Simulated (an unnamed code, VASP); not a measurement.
# ZrAl3N4: VASP beside the unnamed code

The input INCAR:

```
PREC     = Accurate       # precision mode
ENCUT    = 600            # plane-wave cutoff, eV
EDIFF    = 1E-7           # SCF threshold, eV
ISMEAR   = 0              # smearing method
SIGMA    = 0.1            # smearing width, eV
LREAL    = False          # projectors in reciprocal space
LASPH    = True           # aspherical terms in the spheres
NELM     = 80             # most SCF steps
ALGO     = Normal         # electronic algorithm
ISIF     = 3              # what is computed and relaxed
LWAVE    = False          # write WAVECAR
LCHARG   = False          # write CHGCAR
GGA      = PE             # functional
IBRION   = 2              # ionic algorithm
NSW      = 90             # ionic steps
EDIFFG   = -0.04          # ionic threshold
```

KPOINTS

```
regular mesh
0
Gamma
  4 4 6
```

POSCAR

```
ZrAl3N4
1.0
    3.3349784600     -4.7163717700      0.0000000000
    3.3349784600      4.7163717700      0.0000000000
    0.0000000000      0.0000000000      3.3349784600
Zr Al N
1 3 4
Direct
    0.5000000000      0.5000000000      0.5000000000
    0.0000000000      0.5000000000      0.0000000000
    0.5000000000      0.0000000000      0.0000000000
    0.0000000000      0.0000000000      0.5000000000
    0.7500000000      0.7500000000      0.0000000000
    0.2500000000      0.2500000000      0.0000000000
    0.7500000000      0.2500000000      0.5000000000
    0.2500000000      0.7500000000      0.5000000000
```

Input for the unnamed code:

```yaml
crystal:
  lattice:
    - [3.33497846, -4.71637177, 0.0]
    - [3.33497846, 4.71637177, 0.0]
    - [0.0, 0.0, 3.33497846]
  atoms:
    - { symbol: Zr, position: [0.5, 0.5, 0.5] }
    - { symbol: Al, position: [0.0, 0.5, 0.0] }
    - { symbol: Al, position: [0.5, 0.0, 0.0] }
    - { symbol: Al, position: [0.0, 0.0, 0.5] }
    - { symbol: "N", position: [0.75, 0.75, 0.0] }
    - { symbol: "N", position: [0.25, 0.25, 0.0] }
    - { symbol: "N", position: [0.75, 0.25, 0.5] }
    - { symbol: "N", position: [0.25, 0.75, 0.5] }
basis:
  ecutwfc: 420
kpoints:
  mp_grid: { grid: [4, 4, 6] }
hamiltonian:
  xc: pbe
scf:
  occupations: { method: gaussian, width: 0.1 }
  lower_state_search: "off"
output:
  forces: true
  stress: true
  eigenvalues: true
relax:
  adjacent_minimum: "off"
  f_tol: 0.04
  max_steps: 70
  cell: { stress_tol: 0.4 }
```

Alike in both runs: task relaxation of cell and atoms; functional PBE; k mesh 4 × 4 × 6; occupations gaussian, width 0.1 eV; no spin polarisation.

|  | VASP | unnamed code |
| --- | --- | --- |
| version | VASP 6.6.1 | unnamed code |
| potentials or method | VASP PAW PBE potentials, release 64 (Zr_sv, Al, N), cutoff 600 eV | scalar-relativistic, plane waves, PAW |
| valence electrons in the cell | 41 | 41 |

|  | VASP | unnamed code | unnamed code less VASP |
| --- | --- | --- | --- |
| gap on the k mesh at the Fermi level, each at its own relaxed structure (eV) | none | none | - |
| relaxed volume (Å³/atom) | 9.56 | 9.57 | +0.006 |
| relaxed length of the cell vector where the two differ most in proportion (Å) | 5.214 | 5.216 | +0.0019 |

A gap of «none» marks a metal or a gap that the smearing closes.

Noted on VASP's run: the volume moved by over 15 %.

Run times:

|  | VASP | unnamed code |
| --- | --- | --- |
| wall time | not given | 82 s |
| run on | 1 core | 1 thread |
| processor | Intel Xeon Platinum 8488C (Sapphire Rapids) | Intel Xeon at 2.5 GHz (Skylake/Cascade Lake) |
| launch command | `mpirun -np 1 vasp_std > vasp.out` | `dft run input.yaml --threads 1 --pin off --max-ram 2560MiB --backend cpu --events-out ev --progress --plain --runs-dir out` |

Each run was timed once on a shared host, so it is rough. The unnamed code's time covers its whole relaxation, of 9 steps. The unnamed code was a development build. These times show the scale of the cost.
